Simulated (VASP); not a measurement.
# Cr (Im-3m) in VASP: a series of runs, part 2 of 2

VASP 6.6.1. The steps go on from the part before.

**3. Single point, PBE, collinear spin, antiferromagnetic start (11.07 Å³/atom)**

This run uses another cell than the first one, of 11.07 Å³/atom.

INCAR reads:

```
SYSTEM = Cr
PREC = Accurate
ENCUT = 500
EDIFF = 1E-6
ISMEAR = 0
SIGMA = 0.03
LREAL = .FALSE.
LASPH = .TRUE.
NELM = 200
ALGO = Normal
ISIF = 2
LWAVE = .FALSE.
LCHARG = .FALSE.
ISPIN = 2
MAGMOM = 1.13 -1.13
LORBIT = 11
LMAXMIX = 4
GGA = PE
NBANDS = 23
GGA_COMPAT = .FALSE.
```

KPOINTS reads:

```
Automatic mesh
0
G
  20 20 20
  0 0 0
```

POSCAR reads:

```
Cr
1.0
    2.8082636633      0.0000000000      0.0000000000
    0.0000000000      2.8082636633      0.0000000000
    0.0000000000      0.0000000000      2.8082636633
Cr
2
Direct
    0.0000000000      0.0000000000      0.0000000000
    0.5000000000      0.5000000000      0.5000000000
```

Potentials or basis: VASP PAW PBE potentials, release 64 (Cr_pv).

Started as:

```console
> cat potpaw_PBE.64/Cr_pv/POTCAR > POTCAR
> mpirun -np 1 vasp_std > vasp.out
```

OUTCAR:

```text
SYSTEM = Cr
   PREC = Accurate
   ENCUT = 500
   EDIFF = 1E-6
   ISMEAR = 0
   LREAL = .FALSE.
   LASPH = .TRUE.
   NELM = 200
   ISIF = 2
   ISPIN = 2
   LORBIT = 11
   GGA = PE

 ion  position               nearest neighbor table
   1  0.000  0.000  0.000-   2 2.43   2 2.43   2 2.43   2 2.43   2 2.43   2 2.43   2 2.43   2 2.43

   2  0.500  0.500  0.500-   1 2.43   1 2.43   1 2.43   1 2.43   1 2.43   1 2.43   1 2.43   1 2.43

  LATTYP: Found a simple cubic cell.
 ALAT       =     2.8082636633

  Lattice vectors:

 A1 = (   2.8082636633,   0.0000000000,   0.0000000000)
 A2 = (   0.0000000000,   2.8082636633,   0.0000000000)
 A3 = (   0.0000000000,   0.0000000000,   2.8082636633)

Analysis of symmetry for initial positions (statically):
=====================================================================
 Subroutine PRICEL returns following result:

  LATTYP: Found a body centered cubic cell.
 ALAT       =     2.8082636633
[... 12 lines left out ...]
 Subroutine GETGRP returns: Found 48 space group operations
 (whereof 48 operations were pure point group operations)
 out of a pool of 48 trial point group operations.

The static configuration has the point symmetry O_h .

Analysis of symmetry for dynamics (positions and initial velocities):
=====================================================================
 Subroutine PRICEL returns following result:

  LATTYP: Found a body centered cubic cell.
 ALAT       =     2.8082636633
[... 12 lines left out ...]
 Subroutine GETGRP returns: Found 48 space group operations
 (whereof 48 operations were pure point group operations)
 out of a pool of 48 trial point group operations.

The dynamic configuration has the point symmetry O_h .

Analysis of structural, dynamic, and magnetic symmetry:
=====================================================================
 Subroutine PRICEL returns following result:

  LATTYP: Found a body centered cubic cell.
 ALAT       =     2.8082636633
[... 12 lines left out ...]
 Subroutine GETGRP returns: Found 48 space group operations
 (whereof 48 operations were pure point group operations)
 out of a pool of 48 trial point group operations.

The overall configuration has the point symmetry O_h .
[... 143 lines left out ...]
  free energy    TOTEN  =       -19.00551461 eV

  energy without entropy =      -19.00506145  energy(sigma->0) =      -19.00528803

 E-fermi :  11.5580     XC(G=0): -13.9122

 val. band max:       11.5529857767   @ k =   0.4000   0.1000   0.1000
 cond. band min:      11.5654812940   @ k =   0.5000   0.4000   0.1000
 fundamental gap:      0.0124955174
 Fermi energy:        11.5579655033

 spin component 1

 k-point     1 :       0.0000    0.0000    0.0000
  band No.  band energies     occupation
      1     -31.8913      1.00000
      2     -31.8913      1.00000
      3     -31.8913      1.00000
      4     -30.8764      1.00000
      5     -30.8764      1.00000
      6     -30.8764      1.00000
[... 613 lines left out ...]
     22      24.8453      0.00000
     23      29.9480      0.00000

 [... further k-points ...]

 spin component 2

 k-point     1 :       0.0000    0.0000    0.0000
  band No.  band energies     occupation
      1     -31.8913      1.00000
      2     -31.8913      1.00000
      3     -31.8913      1.00000
      4     -30.8764      1.00000
      5     -30.8764      1.00000
      6     -30.8764      1.00000
[... 613 lines left out ...]
     22      24.8453      0.00000
     23      29.9480      0.00000

 [... further k-points ...]

------------------------ aborting loop because EDIFF is reached ----------------------------------------

  FORCE on cell =-STRESS in cart. coord.  units (eV):
  Direction    XX          YY          ZZ          XY          YZ          ZX
  --------------------------------------------------------------------------------------
  -------------------------------------------------------------------------------------
  Total        1.8727255      1.8727255      1.8727255      0.0000000      0.0000000      0.0000000
  in kB      135.4787152    135.4787152    135.4787152      0.0000000      0.0000000      0.0000000
  external PRESSURE =     135.4787152 kB  Pullay stress =       0.0000000 kB

 VOLUME and BASIS-vectors are now :
 -----------------------------------------------------------------------------
  energy-cutoff  :      500.00
  volume of cell :       22.15
      direct lattice vectors                 reciprocal lattice vectors
     2.808263663  0.000000000  0.000000000     0.356091920  0.000000000  0.000000000
     0.000000000  2.808263663  0.000000000     0.000000000  0.356091920  0.000000000
     0.000000000  0.000000000  2.808263663     0.000000000  0.000000000  0.356091920

 POSITION                                       TOTAL-FORCE (eV/Angst)
 -----------------------------------------------------------------------------------
      0.00000      0.00000      0.00000        -0.000000     -0.000000     -0.000000
      1.40413      1.40413      1.40413         0.000000      0.000000      0.000000
 -----------------------------------------------------------------------------------
    total drift:                               -0.000000      0.000000      0.000000

  FREE ENERGIE OF THE ION-ELECTRON SYSTEM (eV)
  ---------------------------------------------------
  free  energy   TOTEN  =       -19.0055146092 eV

  energy  without entropy=      -19.0050614550  energy(sigma->0) =      -19.00528803

 total charge

# of ion       s       p       d       tot
------------------------------------------
    1        0.457   6.432   4.268  11.157
    2        0.457   6.432   4.268  11.157
--------------------------------------------------
tot          0.913  12.864   8.535  22.313

 magnetization (x)

# of ion       s       p       d       tot
------------------------------------------
    1        0.009   0.004   0.708   0.721
    2       -0.009  -0.004  -0.708  -0.721
--------------------------------------------------
tot         -0.000   0.000   0.000   0.000
```

Wall time 2.8 min (1 thread of Oxide Virtual Turin-like, shared host); peak memory 0.25 GiB.

What came out:

* Free energy: -19.0055 eV
* Pressure: 13.5 GPa
* Band gap on the k mesh: zero (filled and empty bands overlap)
* Net moment: 0.00 μB per cell
* Site moments: Cr +0.72, -0.72 μB
* Valence electrons inside the program's atomic spheres: Cr 11.16

Levels at points of the mesh, in eV from the Fermi level:
Spin up:
```tsv
k point	band 9	band 10	band 11	band 12	band 13	band 14	band 15	band 16
(0.00, 0.00, 0.00)	-4.54	-0.94	-0.94	-0.94	1.28	1.28	2.71	2.71
(0.50, 0.00, 0.00)	-2.12	-1.65	-0.70	-0.70	-0.03	-0.03	0.41	1.17
(0.50, 0.50, 0.00)	-2.57	-2.57	1.22	1.26	1.26	1.36	1.36	1.93
(0.50, 0.50, 0.50)	-2.61	-2.15	-2.15	-2.15	1.42	1.42	2.00	2.00
```
Spin down:
```tsv
k point	band 9	band 10	band 11	band 12	band 13	band 14	band 15	band 16
(0.00, 0.00, 0.00)	-4.54	-0.94	-0.94	-0.94	1.28	1.28	2.71	2.71
(0.50, 0.00, 0.00)	-2.12	-1.65	-0.70	-0.70	-0.03	-0.03	0.41	1.17
(0.50, 0.50, 0.00)	-2.57	-2.57	1.22	1.26	1.26	1.36	1.36	1.93
(0.50, 0.50, 0.50)	-2.61	-2.15	-2.15	-2.15	1.42	1.42	2.00	2.00
```

Caveat: the cell stands under pressure; an empty level that is flat over the whole mesh can mark a ghost state of the potentials, or a narrow d or f band; the antiferromagnetic order is the one typed at the start, and another may lie lower.
